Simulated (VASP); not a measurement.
# ZnS (F-43m) in VASP: a series of runs

Runs on ZnS. Level: PBE. Tasks: relaxation of cell and atoms, single point.

Program: VASP 6.6.1. These are calculated values, not measurements. Logs are shortened: lines on timing, memory, paths and dates and some standing lists are left out, and cuts for length are marked.

**The experiment to reproduce.**

From “Electronic, vibrational, and thermodynamic properties of ZnS (zincblende and rocksalt structure)”, 2009, arxiv:0911.5022, for a bulk crystal of ZnS at 19 K: band gap 3.85 eV (direct).

The results are compared with them further down.

### 1 The cell of the first run

Symmetry: F-43m, No. 216, cubic system. Conventional cell: a = 5.404 Å, b = 5.404 Å, c = 5.404 Å, α = 90.00°, β = 90.00°, γ = 90.00°. Zn (site symmetry -43m) has 4 S at 2.34 Å within 3.1 Å. S (site symmetry -43m) has 4 Zn at 2.34 Å within 3.1 Å.

### 2 Relaxation of cell and atoms, PBE

Input file INCAR:

```
SYSTEM = ZnS
PREC = Accurate
ENCUT = 500
EDIFF = 1E-7
ISMEAR = 0
SIGMA = 0.02
LREAL = .FALSE.
LASPH = .TRUE.
NELM = 120
ALGO = Normal
ISIF = 3
LWAVE = .FALSE.
LCHARG = .FALSE.
GGA = PE
IBRION = 2
NSW = 100
EDIFFG = -0.002
GGA_COMPAT = .FALSE.
NELMIN = 4
```

Input file KPOINTS:

```
regular mesh
0
G
  10 10 10
  0 0 0
```

Input file POSCAR:

```
ZnS
1.0
    0.0000000000      2.7020000000      2.7020000000
    2.7020000000      0.0000000000      2.7020000000
    2.7020000000      2.7020000000      0.0000000000
Zn S
1 1
Direct
    0.2500000000      0.2500000000      0.2500000000
    0.0000000000      0.0000000000      0.0000000000
```

Potentials or basis: VASP PAW PBE potentials, release 64 (Zn, S).

Command:

```console
> cat potpaw_PBE.64/Zn/POTCAR potpaw_PBE.64/S/POTCAR > POTCAR
> mpirun -np 1 vasp_std > vasp.out
```

OUTCAR:

```text
SYSTEM = ZnS
   PREC = Accurate
   ENCUT = 500
   EDIFF = 1E-7
   ISMEAR = 0
   LREAL = .FALSE.
   LASPH = .TRUE.
   NELM = 120
   ISIF = 3
   GGA = PE
   IBRION = 2
   NSW = 100
   EDIFFG = -0.002
   NELMIN = 4

 ion  position               nearest neighbor table
   1  0.250  0.250  0.250-   2 2.34   2 2.34   2 2.34   2 2.34
   2  0.000  0.000  0.000-   1 2.34   1 2.34   1 2.34   1 2.34

  LATTYP: Found a face centered cubic cell.
 ALAT       =     5.4040000000

  Lattice vectors:

 A1 = (   0.0000000000,   2.7020000000,   2.7020000000)
 A2 = (   2.7020000000,   0.0000000000,   2.7020000000)
 A3 = (   2.7020000000,   2.7020000000,   0.0000000000)

Analysis of symmetry for initial positions (statically):
=====================================================================
 Subroutine PRICEL returns:
 Original cell was already a primitive cell.

 Routine SETGRP: Setting up the symmetry group for a
 face centered cubic supercell.

 Subroutine GETGRP returns: Found 24 space group operations
 (whereof 24 operations were pure point group operations)
 out of a pool of 48 trial point group operations.

The static configuration has the point symmetry T_d .

Analysis of symmetry for dynamics (positions and initial velocities):
=====================================================================
 Subroutine PRICEL returns:
 Original cell was already a primitive cell.

 Routine SETGRP: Setting up the symmetry group for a
 face centered cubic supercell.

 Subroutine GETGRP returns: Found 24 space group operations
 (whereof 24 operations were pure point group operations)
 out of a pool of 48 trial point group operations.

The dynamic configuration has the point symmetry T_d .

 Subroutine INISYM returns: Found 24 space group operations
 (whereof 24 operations are pure point group operations),
 and found     1 'primitive' translations

----------------------------------------------------------------------------------------

                                     Primitive cell

  volume of cell :      39.4535

  direct lattice vectors                    reciprocal lattice vectors
     0.000000000  2.702000000  2.702000000    -0.185048113  0.185048113  0.185048113
     2.702000000  0.000000000  2.702000000     0.185048113 -0.185048113  0.185048113
     2.702000000  2.702000000  0.000000000     0.185048113  0.185048113 -0.185048113

  length of vectors
     3.821205046  3.821205046  3.821205046     0.320512733  0.320512733  0.320512733

  position of ions in fractional coordinates (direct lattice)
     0.250000000  0.250000000  0.250000000
     0.000000000  0.000000000  0.000000000

  ion indices of the primitive-cell ions
   primitive index   ion index
                 1           1
                 2           2

----------------------------------------------------------------------------------------

 KPOINTS: regular mesh

Automatic generation of k-mesh.
 Grid dimensions read from file:
 generate k-points for:   10   10   10

 Generating k-lattice:

  Cartesian coordinates                     Fractional coordinates (reciprocal lattice)
    -0.018504811  0.018504811  0.018504811     0.100000000  0.000000000  0.000000000
     0.018504811 -0.018504811  0.018504811     0.000000000  0.100000000  0.000000000
     0.018504811  0.018504811 -0.018504811     0.000000000  0.000000000  0.100000000

  Length of vectors
     0.032051273  0.032051273  0.032051273

  Shift w.r.t. Gamma in fractional coordinates (k-lattice)
     0.000000000  0.000000000  0.000000000

 Subroutine IBZKPT returns following result:
 ===========================================

 Found     47 irreducible k-points:

 Following reciprocal coordinates:
            Coordinates               Weight
  0.000000  0.000000  0.000000      1.000000
  0.100000  0.000000  0.000000      8.000000
  0.200000  0.000000  0.000000      8.000000
  0.300000  0.000000  0.000000      8.000000
  0.400000  0.000000  0.000000      8.000000
  0.500000  0.000000  0.000000      4.000000
[... 16 lines left out ...]
  0.300000  0.300000  0.000000      6.000000
  0.400000  0.300000  0.000000     24.000000
 [... further k-points ...]
   k-points           NKPTS =     47   k-points in BZ     NKDIM =     47   number of bands    NBANDS=     13
   number of dos      NEDOS =    301   number of ions     NIONS =      2
   total plane-waves  NPLWV =  21952
   dimension x,y,z NGX =    28 NGY =   28 NGZ =   28
   dimension x,y,z NGXF=    56 NGYF=   56 NGZF=   56
   ions per type =               1   1
   NGX,Y,Z   is equivalent  to a cutoff of  12.18, 12.18, 12.18 a.u.
   NGXF,Y,Z  is equivalent  to a cutoff of  24.36, 24.36, 24.36 a.u.
 SYSTEM =  ZnS
   PREC   = accura    normal or accurate (medium, high low for compatibility)
   ISTART =      0    job   : 0-new  1-cont  2-samecut
   ICHARG =      2    charge: 1-file 2-atom 10-const
   ISPIN  =      1    spin polarized calculation?
   LNONCOLLINEAR =      F non collinear calculations
   LSORBIT =      F    spin-orbit coupling
   LASPH  =      T    aspherical Exc in radial PAW
   ENCUT  =  500.0 eV  36.75 Ry    6.06 a.u.   6.97  6.97  6.97*2*pi/ulx,y,z
   NELM   =    120;   NELMIN=  4; NELMDL= -5     # of ELM steps
   EDIFF  = 0.1E-06   stopping-criterion for ELM
   LREAL  =      F    real-space projection
   EDIFFG = -.2E-02   stopping-criterion for IOM
   NSW    =    100    number of steps for IOM
   IBRION =      2    ionic relax: 0-MD 1-quasi-New 2-CG
   NFREE  =      1    steps in history (QN), initial steepest desc. (CG)
   ISIF   =      3    stress and relaxation
   ISYM   =      2    0-nonsym 1-usesym 2-fastsym
   POTIM  = 0.5000    time-step for ionic-motion
   TEBEG  =    0.0;   TEEND  =   0.0 temperature during run
   PSTRESS=    0.0 pullay stress
   NELECT =      18.0000    total number of electrons
   NUPDOWN=      -1.0000    fix difference up-down
   EMIN   =  10.00;   EMAX   =-10.00  energy-range for DOS
   EFERMI =   0.00;   METHOD = LEGACY
   ISMEAR =     0;   SIGMA  =   0.02  broadening in eV -4-tet -1-fermi 0-gaus
   EFERMI_NEDOS =   21; number of points for ismear=-14 and -15
   IALGO  =     38    algorithm
   IMIX   =      4    mixing-type and parameters
     AMIX     =   0.40;   BMIX     =  1.00
     AMIX_MAG =   1.60;   BMIX_MAG =  1.00
  volume/ion in A,a.u.               =      19.73       133.12
  Fermi-wavevector in a.u.,A,eV,Ry     =   1.260290  2.381602 21.610537  1.588330
  Thomas-Fermi vector in A             =   2.393807
   LORBIT       =      0    0 simple, 1 ext, 2 COOP (PROOUT), +10 PAW based schemes
   GGA     = PE    functional components
   LHFCALC =     F    Hartree Fock is set to
   AEXX    =    0.0000 exact exchange contribution
   IVDW    =     0    specifies the selected vdW correction
   LEPSILON=     F    determine dielectric tensor
   LRPA    =     F    only Hartree local field effects (RPA)
 conjugate gradient relaxation of ions
 non-spin polarized calculation
 Gauss-broadening in eV      SIGMA  =   0.02
  energy-cutoff  :      500.00
  volume of cell :       39.45
 maximum number of plane-waves:      1012
   NGX = 13   NGY = 13   NGZ = 13

--------------------------------------- Ionic step        1  -------------------------------------------

 number of electron      18.0000000 magnetization

 Free energy of the ion-electron system (eV)
  ---------------------------------------------------
  ext. energy  EPLUGINS =         0.00000000
  ---------------------------------------------------
  free energy    TOTEN  =        -6.84710373 eV

  energy without entropy =       -6.84710373  energy(sigma->0) =       -6.84710373

------------------------ aborting loop because EDIFF is reached ----------------------------------------

  FORCE on cell =-STRESS in cart. coord.  units (eV):
  Direction    XX          YY          ZZ          XY          YZ          ZX
  --------------------------------------------------------------------------------------
  -------------------------------------------------------------------------------------
  Total        0.4307309      0.4307309      0.4307309     -0.0000000     -0.0000000      0.0000000
  in kB       17.4916421     17.4916421     17.4916421     -0.0000000     -0.0000000      0.0000000
  external PRESSURE =      17.4916421 kB  Pullay stress =       0.0000000 kB
[... 57 lines left out ...]
  energy  without entropy=       -6.8516836808  energy(sigma->0) =       -6.85168368

--------------------------------------- Ionic step        3  -------------------------------------------

 number of electron      17.9999987 magnetization

 Free energy of the ion-electron system (eV)
  ---------------------------------------------------
  ext. energy  EPLUGINS =         0.00000000
  ---------------------------------------------------
  free energy    TOTEN  =        -6.85214470 eV

  energy without entropy =       -6.85214470  energy(sigma->0) =       -6.85214470

 E-fermi :   2.0364     XC(G=0):  -9.5189

 val. band max:        1.8886905857   @ k =   0.0000   0.0000   0.0000
 cond. band min:       3.8998975495   @ k =   0.0000   0.0000   0.0000
 fundamental gap:      2.0112069638
 Fermi energy:         2.0364467122

 k-point     1 :       0.0000    0.0000    0.0000
  band No.  band energies     occupation
      1     -11.0894      2.00000
      2      -4.3588      2.00000
      3      -4.3588      2.00000
      4      -4.3588      2.00000
      5      -3.8883      2.00000
      6      -3.8883      2.00000
      7       1.8887      2.00000
      8       1.8887      2.00000
      9       1.8887      2.00000
     10       3.8999      0.00000
     11       8.3002      0.00000
     12       8.3002      0.00000
     13       8.3002      0.00000
[... 353 lines left out ...]
 k-point    24 :       0.4000    0.3000    0.0000
  band No.  band energies     occupation
      1     -10.1741      2.00000
      2      -4.3585      2.00000
      3      -4.1259      2.00000
      4      -4.1162      2.00000
      5      -3.8615      2.00000
      6      -3.8348      2.00000
      7      -1.7989      2.00000
      8      -0.0184      2.00000
      9       0.1839      2.00000
     10       5.9869      0.00000
     11       6.5546      0.00000
     12      10.6021      0.00000
     13      11.5471      0.00000

 [... further k-points ...]

------------------------ aborting loop because EDIFF is reached ----------------------------------------

  FORCE on cell =-STRESS in cart. coord.  units (eV):
  Direction    XX          YY          ZZ          XY          YZ          ZX
  --------------------------------------------------------------------------------------
  -------------------------------------------------------------------------------------
  Total        0.0003784      0.0003784      0.0003784     -0.0000000      0.0000000     -0.0000000
  in kB        0.0150047      0.0150047      0.0150047     -0.0000000      0.0000000     -0.0000000
  external PRESSURE =       0.0150047 kB  Pullay stress =       0.0000000 kB
[... 17 lines left out ...]
  FREE ENERGIE OF THE ION-ELECTRON SYSTEM (eV)
  ---------------------------------------------------
  free  energy   TOTEN  =        -6.8521446954 eV

  energy  without entropy=       -6.8521446954  energy(sigma->0) =       -6.85214470

 reached required accuracy - stopping structural energy minimisation
```

Run time: 44 s. Hardware: 1 thread of Intel Xeon 8481C, shared host; peak memory 0.17 GiB.

Results:

```yaml
Free_energy: -6.8521 eV
Relaxed_volume: 20.20 Å³/atom
Relaxed_cell: a = 3.852 Å, b = 3.852 Å, c = 3.852 Å, α = 60.00°, β = 60.00°, γ = 60.00°
Space_group_after_relaxing_to_0.1_Å: F-43m (No. 216)
Energy_gained_by_relaxing: 2.5 meV/atom
Ionic_steps: 3
Pressure_after_relaxing: 0.0 GPa
Band_gap_on_the_k_mesh: 2.01 eV
```

The path:
| step | energy change (eV) | largest force (eV/Å) | pressure (GPa) | volume (Å³) |
| --- | --- | --- | --- | --- |
| 1 | 0.0000 | 0.0000 | 1.75 | 39.45 |
| 2 | -0.0046 | 0.0000 | -0.49 | 40.70 |
| 3 | -0.0050 | 0.0000 | 0.00 | 40.40 |

Final structure:
```
CELL_PARAMETERS angstrom
0.00000 2.72343 2.72343
2.72343 0.00000 2.72343
2.72343 2.72343 0.00000
ATOMIC_POSITIONS crystal
Zn 0.25000 0.25000 0.25000
S 0.00000 0.00000 0.00000
```

A hybrid or GW would open this gap; PBE tends to underestimate it. PBE usually gives volumes a little too large and moduli too small.

[end of part 1 of 2]
